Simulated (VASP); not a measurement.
# MgS (Fm-3m) in VASP: notebook

Runs on MgS. Level: PBE. Tasks: single point.

All numbers are computed with VASP 6.6.1; they aren't measurements. Logs are shortened: lines on timing, memory, paths and dates and some standing lists are left out, and cuts for length are marked.

### Step 1. The cell of the first run

Symmetry: Fm-3m, No. 225, cubic system. The conventional cell has a = 5.230 Å, b = 5.230 Å, c = 5.230 Å, α = 90.00°, β = 90.00°, γ = 90.00°. Within 3.4 Å of Mg (site symmetry m-3m) lie 6 S at 2.61 Å. Within 3.4 Å of S (site symmetry m-3m) lie 6 Mg at 2.61 Å.

### Step 2. Single point, PBE

INCAR reads:

```
SYSTEM = MgS
PREC = Accurate
ENCUT = 600
EDIFF = 1E-6
ISMEAR = 0
SIGMA = 0.1
LREAL = .FALSE.
LASPH = .TRUE.
NELM = 120
ALGO = Normal
ISIF = 2
LWAVE = .FALSE.
LCHARG = .FALSE.
GGA = PE
NBANDS = 16
GGA_COMPAT = .FALSE.
```

KPOINTS reads:

```
regular mesh
0
G
  6 6 4
  0 0 0
```

POSCAR reads:

```
MgS
1.0
    3.6978438766      0.0000000000      0.0000000000
    0.0000000000      3.6978438766      0.0000000000
    0.0000000000      0.0000000000      5.2295410049
Mg S
2 2
Direct
    0.0000000000      0.0000000000      0.0000000000
    0.5000000000      0.5000000000      0.5000000000
    0.5000000000      0.5000000000      0.0000000000
    0.0000000000      0.0000000000      0.5000000000
```

Potentials or basis: VASP PAW PBE potentials, release 64 (Mg, S).

The run is started by

```bash
$ cat potpaw_PBE.64/Mg/POTCAR potpaw_PBE.64/S/POTCAR > POTCAR
$ mpirun -np 1 vasp_std > vasp.out
```

OUTCAR:

```text
SYSTEM = MgS
   PREC = Accurate
   ENCUT = 600
   EDIFF = 1E-6
   ISMEAR = 0
   LREAL = .FALSE.
   LASPH = .TRUE.
   NELM = 120
   ISIF = 2
   GGA = PE

 ion  position               nearest neighbor table
   1  0.000  0.000  0.000-   3 2.61   3 2.61   3 2.61   3 2.61   4 2.61   4 2.61
   2  0.500  0.500  0.500-   4 2.61   4 2.61   4 2.61   4 2.61   3 2.61   3 2.61
   3  0.500  0.500  0.000-   1 2.61   1 2.61   1 2.61   1 2.61   2 2.61   2 2.61
   4  0.000  0.000  0.500-   2 2.61   2 2.61   2 2.61   2 2.61   1 2.61   1 2.61

  LATTYP: Found a simple tetragonal cell.
 ALAT       =     3.6978438766
 C/A-ratio  =     1.4142135740

  Lattice vectors:

 A1 = (   3.6978438766,   0.0000000000,   0.0000000000)
 A2 = (   0.0000000000,   3.6978438766,   0.0000000000)
 A3 = (   0.0000000000,   0.0000000000,   5.2295410049)

Analysis of symmetry for initial positions (statically):
=====================================================================
 Subroutine PRICEL returns following result:

  LATTYP: Found a face centered cubic cell.
 ALAT       =     5.2295409834

  Lattice vectors:

 A1 = (  -1.8489219383,  -1.8489219383,  -2.6147705025)
 A2 = (   1.8489219383,  -1.8489219383,  -2.6147705024)
 A3 = (   0.0000000000,  -3.6978438766,   0.0000000000)

   2 primitive cells build up your supercell.

 Routine SETGRP: Setting up the symmetry group for a
 simple tetragonal supercell.

 Subroutine GETGRP returns: Found 16 space group operations
 (whereof 16 operations were pure point group operations)
 out of a pool of 16 trial point group operations.

The static configuration has the point symmetry D_4h.

Analysis of symmetry for dynamics (positions and initial velocities):
=====================================================================
 Subroutine PRICEL returns following result:

  LATTYP: Found a face centered cubic cell.
 ALAT       =     5.2295409834

  Lattice vectors:

 A1 = (  -1.8489219383,  -1.8489219383,  -2.6147705025)
 A2 = (   1.8489219383,  -1.8489219383,  -2.6147705024)
 A3 = (   0.0000000000,  -3.6978438766,   0.0000000000)

   2 primitive cells build up your supercell.

 Routine SETGRP: Setting up the symmetry group for a
 simple tetragonal supercell.

 Subroutine GETGRP returns: Found 16 space group operations
 (whereof 16 operations were pure point group operations)
 out of a pool of 16 trial point group operations.

The dynamic configuration has the point symmetry D_4h.

 Subroutine INISYM returns: Found 16 space group operations
 (whereof 16 operations are pure point group operations),
 and found     2 'primitive' translations

----------------------------------------------------------------------------------------

                                     Primitive cell

  volume of cell :      35.7545

  direct lattice vectors                    reciprocal lattice vectors
    -1.848921938 -1.848921938 -2.614770502    -0.270427858  0.000000000 -0.191221371
     1.848921938 -1.848921938 -2.614770502     0.270427858  0.000000000 -0.191221371
     0.000000000 -3.697843877  0.000000000    -0.000000000 -0.270427858  0.191221371

  length of vectors
     3.697843892  3.697843892  3.697843877     0.331205132  0.331205132  0.331205132

  position of ions in fractional coordinates (direct lattice)
     0.000000000  0.000000000  0.000000000
     0.500000000  0.500000000  0.500000000

  ion indices of the primitive-cell ions
   primitive index   ion index
                 1           1
                 2           4

----------------------------------------------------------------------------------------

 KPOINTS: regular mesh

Automatic generation of k-mesh.
 Grid dimensions read from file:
 generate k-points for:    6    6    4

 Generating k-lattice:

  Cartesian coordinates                     Fractional coordinates (reciprocal lattice)
     0.045071310  0.000000000  0.000000000     0.166666667  0.000000000  0.000000000
     0.000000000  0.045071310  0.000000000     0.000000000  0.166666667  0.000000000
     0.000000000  0.000000000  0.047805343     0.000000000  0.000000000  0.250000000

  Length of vectors
     0.045071310  0.045071310  0.047805343

  Shift w.r.t. Gamma in fractional coordinates (k-lattice)
     0.000000000  0.000000000  0.000000000

 Subroutine IBZKPT returns following result:
 ===========================================

 Found     30 irreducible k-points:

 Following reciprocal coordinates:
            Coordinates               Weight
  0.000000  0.000000  0.000000      1.000000
  0.166667  0.000000  0.000000      4.000000
  0.333333  0.000000  0.000000      4.000000
  0.500000  0.000000  0.000000      2.000000
  0.166667  0.166667  0.000000      4.000000
  0.333333  0.166667  0.000000      8.000000
[... 16 lines left out ...]
  0.333333  0.000000  0.500000      4.000000
  0.500000  0.000000  0.500000      2.000000
 [... further k-points ...]
   k-points           NKPTS =     30   k-points in BZ     NKDIM =     30   number of bands    NBANDS=     16
   number of dos      NEDOS =    301   number of ions     NIONS =      4
   total plane-waves  NPLWV =  37800
   dimension x,y,z NGX =    30 NGY =   30 NGZ =   42
   dimension x,y,z NGXF=    60 NGYF=   60 NGZF=   84
   ions per type =               2   2
   NGX,Y,Z   is equivalent  to a cutoff of  13.49, 13.49, 13.35 a.u.
   NGXF,Y,Z  is equivalent  to a cutoff of  26.97, 26.97, 26.70 a.u.
 SYSTEM =  MgS
   PREC   = accura    normal or accurate (medium, high low for compatibility)
   ISTART =      0    job   : 0-new  1-cont  2-samecut
   ICHARG =      2    charge: 1-file 2-atom 10-const
   ISPIN  =      1    spin polarized calculation?
   LNONCOLLINEAR =      F non collinear calculations
   LSORBIT =      F    spin-orbit coupling
   LASPH  =      T    aspherical Exc in radial PAW
   ENCUT  =  600.0 eV  44.10 Ry    6.64 a.u.   7.39  7.39 10.44*2*pi/ulx,y,z
   NELM   =    120;   NELMIN=  2; NELMDL= -5     # of ELM steps
   EDIFF  = 0.1E-05   stopping-criterion for ELM
   LREAL  =      F    real-space projection
   EDIFFG = 0.1E-04   stopping-criterion for IOM
   NSW    =      0    number of steps for IOM
   IBRION =     -1    ionic relax: 0-MD 1-quasi-New 2-CG
   NFREE  =      0    steps in history (QN), initial steepest desc. (CG)
   ISIF   =      2    stress and relaxation
   ISYM   =      2    0-nonsym 1-usesym 2-fastsym
   POTIM  = 0.5000    time-step for ionic-motion
   TEBEG  =    0.0;   TEEND  =   0.0 temperature during run
   PSTRESS=    0.0 pullay stress
   NELECT =      16.0000    total number of electrons
   NUPDOWN=      -1.0000    fix difference up-down
   EMIN   =  10.00;   EMAX   =-10.00  energy-range for DOS
   EFERMI =   0.00;   METHOD = LEGACY
   ISMEAR =     0;   SIGMA  =   0.10  broadening in eV -4-tet -1-fermi 0-gaus
   EFERMI_NEDOS =   21; number of points for ismear=-14 and -15
   IALGO  =     38    algorithm
   IMIX   =      4    mixing-type and parameters
     AMIX     =   0.40;   BMIX     =  1.00
     AMIX_MAG =   1.60;   BMIX_MAG =  1.00
  volume/ion in A,a.u.               =      17.88       120.64
  Fermi-wavevector in a.u.,A,eV,Ry     =   0.993866  1.878135 13.439427  0.987770
  Thomas-Fermi vector in A             =   2.125778
   LORBIT       =      0    0 simple, 1 ext, 2 COOP (PROOUT), +10 PAW based schemes
   GGA     = PE    functional components
   LHFCALC =     F    Hartree Fock is set to
   AEXX    =    0.0000 exact exchange contribution
   IVDW    =     0    specifies the selected vdW correction
   LEPSILON=     F    determine dielectric tensor
   LRPA    =     F    only Hartree local field effects (RPA)
 non-spin polarized calculation
 Gauss-broadening in eV      SIGMA  =   0.10
  energy-cutoff  :      600.00
  volume of cell :       71.51
 maximum number of plane-waves:      2429
 NGX is ok and might be reduce to    30

 number of electron      16.0000002 magnetization

 Free energy of the ion-electron system (eV)
  ---------------------------------------------------
  ext. energy  EPLUGINS =         0.00000000
  ---------------------------------------------------
  free energy    TOTEN  =       -17.00510514 eV

  energy without entropy =      -17.00510514  energy(sigma->0) =      -17.00510514

 E-fermi :   4.0624     XC(G=0):  -9.6260

 val. band max:        3.5922187030   @ k =   0.0000   0.0000   0.0000
 cond. band min:       6.3340775924   @ k =   0.5000   0.5000   0.0000
 fundamental gap:      2.7418588895
 Fermi energy:         4.0624286261

 k-point     1 :       0.0000    0.0000    0.0000
  band No.  band energies     occupation
      1      -8.9895      2.00000
      2      -7.3629      2.00000
      3      -0.5223      2.00000
      4       1.9435      2.00000
      5       1.9435      2.00000
      6       3.5921      2.00000
[... 8 lines left out ...]
     15      13.9238      0.00000
     16      13.9239      0.00000

 k-point     2 :       0.1667    0.0000    0.0000
  band No.  band energies     occupation
      1      -8.8154      2.00000
      2      -7.3505      2.00000
      3      -0.3010      2.00000
      4       1.0732      2.00000
      5       2.0890      2.00000
      6       2.4996      2.00000
[... 8 lines left out ...]
     15      12.7066      0.00000
     16      13.7069      0.00000

 k-point     3 :       0.3333    0.0000    0.0000
  band No.  band energies     occupation
      1      -8.3514      2.00000
      2      -7.4297      2.00000
      3       0.0288      2.00000
      4       0.3396      2.00000
      5       0.9148      2.00000
      6       2.4117      2.00000
[... 8 lines left out ...]
     15      12.4445      0.00000
     16      12.7128      0.00000
[... 362 lines left out ...]
 k-point    23 :       0.3333    0.0000    0.5000
  band No.  band energies     occupation
      1      -7.8774      2.00000
      2      -7.8774      2.00000
      3      -0.6442      2.00000
      4      -0.6442      2.00000
      5       2.8439      2.00000
      6       2.8439      2.00000
[... 8 lines left out ...]
     15      13.0838      0.00000
     16      13.0838      0.00000

 k-point    24 :       0.5000    0.0000    0.5000
  band No.  band energies     occupation
      1      -7.7223      2.00000
      2      -7.7223      2.00000
      3      -1.1574      2.00000
      4      -1.1574      2.00000
      5       3.0200      2.00000
      6       3.0200      2.00000
[... 8 lines left out ...]
     15      13.5398      0.00000
     16      13.5398      0.00000

 [... further k-points ...]

------------------------ aborting loop because EDIFF is reached ----------------------------------------

  FORCE on cell =-STRESS in cart. coord.  units (eV):
  Direction    XX          YY          ZZ          XY          YZ          ZX
  --------------------------------------------------------------------------------------
  -------------------------------------------------------------------------------------
  Total       -0.1084153     -0.1084153     -0.1260419      0.0000000      0.0000000     -0.0000000
  in kB       -2.4290734     -2.4290734     -2.8239999      0.0000000      0.0000000     -0.0000000
  external PRESSURE =      -2.5607156 kB  Pullay stress =       0.0000000 kB

 VOLUME and BASIS-vectors are now :
 -----------------------------------------------------------------------------
  energy-cutoff  :      600.00
  volume of cell :       71.51
      direct lattice vectors                 reciprocal lattice vectors
     3.697843877  0.000000000  0.000000000     0.270427858  0.000000000  0.000000000
     0.000000000  3.697843877  0.000000000     0.000000000  0.270427858  0.000000000
     0.000000000  0.000000000  5.229541005     0.000000000  0.000000000  0.191221371

 POSITION                                       TOTAL-FORCE (eV/Angst)
 -----------------------------------------------------------------------------------
      0.00000      0.00000      0.00000        -0.000000     -0.000000     -0.000000
      1.84892      1.84892      2.61477        -0.000000     -0.000000     -0.000000
      1.84892      1.84892      0.00000         0.000000      0.000000      0.000000
      0.00000      0.00000      2.61477        -0.000000     -0.000000     -0.000000
 -----------------------------------------------------------------------------------
    total drift:                                0.000000      0.000000      0.000000

  FREE ENERGIE OF THE ION-ELECTRON SYSTEM (eV)
  ---------------------------------------------------
  free  energy   TOTEN  =       -17.0051051361 eV

  energy  without entropy=      -17.0051051361  energy(sigma->0) =      -17.00510514
```

It took 54 s on 1 thread of Intel Xeon 8481C, shared host; peak memory 0.2 GiB.

Results:

```yaml
Free_energy: -17.0051 eV
Pressure: -0.3 GPa
Band_gap_on_the_k_mesh: 2.74 eV
```

Levels at points of the mesh, in eV from the valence-band top:
| k point | band 5 | band 6 | band 7 | band 8 | band 9 | band 10 | band 11 | band 12 |
| --- | --- | --- | --- | --- | --- | --- | --- | --- |
| (0.00, 0.00, 0.00) | -1.65 | 0.00 | 0.00 | 0.00 | 2.74 | 3.59 | 4.44 | 7.96 |
| (0.50, 0.00, 0.00) | -2.28 | -2.28 | -0.61 | -0.61 | 5.66 | 5.66 | 7.47 | 7.47 |
| (0.50, 0.50, 0.00) | -1.65 | -1.65 | -1.65 | -1.65 | 2.74 | 2.74 | 4.44 | 4.44 |
| (0.00, 0.00, 0.50) | -0.95 | -0.95 | -0.95 | -0.95 | 4.94 | 4.94 | 5.66 | 5.66 |
| (0.50, 0.00, 0.50) | -0.57 | -0.57 | -0.57 | -0.57 | 4.53 | 4.53 | 6.89 | 6.89 |
| (0.50, 0.50, 0.50) | -3.16 | -3.16 | -2.32 | -2.32 | 5.19 | 5.19 | 7.93 | 7.93 |

A k mesh can miss the band edges.

### Step 3. Single point, PBE

INCAR reads:

```
SYSTEM = MgS
PREC = Accurate
ENCUT = 600
EDIFF = 1E-6
ISMEAR = 0
SIGMA = 0.02
LREAL = .False.
LASPH = .True.
NELM = 120
ALGO = Normal
ISIF = 2
LWAVE = .False.
LCHARG = .False.
GGA = PE
NBANDS = 16
GGA_COMPAT = .False.
```

KPOINTS reads:

```
Automatic mesh
0
Gamma
  6 6 6
  0 0 0
```

POSCAR is that of step 2.

Potentials or basis: VASP PAW PBE potentials, release 64 (Mg, S).

The run is started by

```bash
$ cat potpaw_PBE.64/Mg/POTCAR potpaw_PBE.64/S/POTCAR > POTCAR
$ mpirun -np 1 vasp_std > vasp.out
```

Wall time 88 s (1 thread of Intel Xeon (Emerald Rapids), shared host); peak memory 0.21 GiB.

Results (log left out):

```yaml
Free_energy: -17.0052 eV
Pressure: -0.3 GPa
Band_gap_on_the_k_mesh: 2.74 eV
```

Levels at points of the mesh, in eV from the valence-band top:
```tsv
k point	band 5	band 6	band 7	band 8	band 9	band 10	band 11	band 12
(0.00, 0.00, 0.00)	-1.65	0.00	0.00	0.00	2.74	3.59	4.44	7.96
(0.50, 0.00, 0.00)	-2.28	-2.28	-0.61	-0.61	5.66	5.66	7.47	7.47
(0.50, 0.50, 0.00)	-1.65	-1.65	-1.65	-1.65	2.74	2.74	4.44	4.44
(0.00, 0.00, 0.50)	-0.95	-0.95	-0.95	-0.95	4.94	4.94	5.66	5.66
(0.50, 0.00, 0.50)	-0.57	-0.57	-0.57	-0.57	4.53	4.53	6.89	6.89
(0.50, 0.50, 0.50)	-3.16	-3.16	-2.32	-2.32	5.19	5.19	7.93	7.93
```
